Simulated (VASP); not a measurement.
A run of VASP 6.6.1:

INCAR

```
SYSTEM = SnTe
  PREC = Accurate
  ENCUT = 500
  EDIFF = 1E-6
  ISMEAR = -1
  SIGMA = 0.02
  LREAL = .False.
  LASPH = .True.
  NELM = 120
  ALGO = Normal
  ISIF = 2
  LWAVE = .False.
  LCHARG = .False.
  GGA = PE
  NBANDS = 17
  GGA_COMPAT = .False.
```

KPOINTS

```
regular mesh
0
Gamma
  8 8 8
  0 0 0
```

The input POSCAR:

```
SnTe
1.0
    0.0000000000      3.6111460000      3.6111460000
    3.6111460000      0.0000000000      3.6111460000
    3.6111460000      3.6111460000      0.0000000000
Te Sn
1 1
Direct
    0.2513846020      0.2513846020      0.2486153980
    0.0000000000      0.0000000000      0.0000000000
```

Potentials or basis: VASP PAW PBE potentials, release 64 (Te, Sn_d).

The run is started by

```sh
$ cat potpaw_PBE.64/Te/POTCAR potpaw_PBE.64/Sn_d/POTCAR > POTCAR
$ mpirun -np 1 vasp_std > vasp.out
```

Hardware: 1 thread of Intel Xeon 8259CL (shared host).

**Question.** Estimate the wall time of this run.

**Answer.** Run time: 4.6 min on 1 thread of Intel Xeon 8259CL, with other jobs on the host, peak memory 0.34 GiB. Counts: scf iterations 14, k points 95.
